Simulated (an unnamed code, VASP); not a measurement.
## Be2S5 in VASP and in the unnamed code

File INCAR:

```
ALGO = Normal ; EDIFF = 1E-7
EDIFFG = -0.08 ; ENCUT = 600
GGA = PE ; IBRION = 2
ISIF = 3 ; ISMEAR = 0
LASPH = T ; LCHARG = F
LREAL = F ; LWAVE = F
NELM = 60 ; NSW = 36
PREC = Accurate ; SIGMA = 0.2
```

File KPOINTS:

```
k-points
0
Gamma
  5 5 2
```

The input POSCAR:

```
Be2S5
1.0
    2.5450000000     -2.5450000000      0.0000000000
    2.5450000000      2.5450000000      0.0000000000
    0.0000000000      0.0000000000      9.7000000000
Be S
2 5
Direct
    0.5000000000      0.0000000000      0.1110000000
    0.0000000000      0.5000000000      0.8890000000
    0.5000000000      0.5000000000      0.7770000000
    0.2270000000      0.5770000000      0.5930000000
    0.5000000000      0.5000000000      0.2230000000
    0.4230000000      0.7730000000      0.4070000000
    0.0000000000      0.0000000000      0.0000000000
```

Input for the unnamed code:

```yaml
crystal:
  lattice:
    - [2.545, -2.545, 0.0]
    - [2.545, 2.545, 0.0]
    - [0.0, 0.0, 9.7]
  atoms:
    - { symbol: Be, position: [0.5, 0.0, 0.111] }
    - { symbol: Be, position: [0.0, 0.5, 0.889] }
    - { symbol: S, position: [0.5, 0.5, 0.777] }
    - { symbol: S, position: [0.227, 0.577, 0.593] }
    - { symbol: S, position: [0.5, 0.5, 0.223] }
    - { symbol: S, position: [0.423, 0.773, 0.407] }
    - { symbol: S, position: [0.0, 0.0, 0.0] }
basis:
  ecutwfc: 420
kpoints:
  mp_grid: { grid: [5, 5, 2] }
hamiltonian:
  xc: pbe
scf:
  occupations: { method: gaussian, width: 0.2 }
  lower_state_search: "off"
output:
  forces: true
  stress: true
  eigenvalues: true
relax:
  adjacent_minimum: "off"
  f_tol: 0.08
  max_steps: 16
  cell: { stress_tol: 0.8 }
```

Alike in both runs: task relaxation of cell and atoms; functional PBE; k mesh 5 × 5 × 2; occupations gaussian, width 0.2 eV; no spin polarisation.

```csv
,VASP,unnamed code
version,VASP 6.6.1,unnamed code
potentials or method,"VASP PAW PBE potentials, release 64 (Be, S)","scalar-relativistic, plane waves, PAW"
plane-wave cutoff (eV),600,420
valence electrons in the cell,34,34
```

VASP gave:

* gap on the k mesh at the Fermi level, each at its own relaxed structure (eV): 1.19
* relaxed volume (Å³/atom): 17.33
* relaxed length of the cell vector where the two differ most in proportion (Å): 3.594

Task: Which values does the unnamed code return?

Result: gap on the k mesh at the Fermi level, each at its own relaxed structure (eV): 1.12; relaxed volume (Å³/atom): 17.35; relaxed length of the cell vector where the two differ most in proportion (Å): 3.596.

Cost of the runs:

- unnamed code: 16 s of wall time on 1 thread of an AMD EPYC 9R45 (Zen 5), started by `dft run input.yaml --threads 1 --pin off --max-ram 2560MiB --backend cpu --events-out ev --progress --plain --runs-dir out`.

Each run was timed once on a host shared with other jobs, which can slow it. The unnamed code's time covers its whole relaxation, of 9 steps. The unnamed code was a development build.
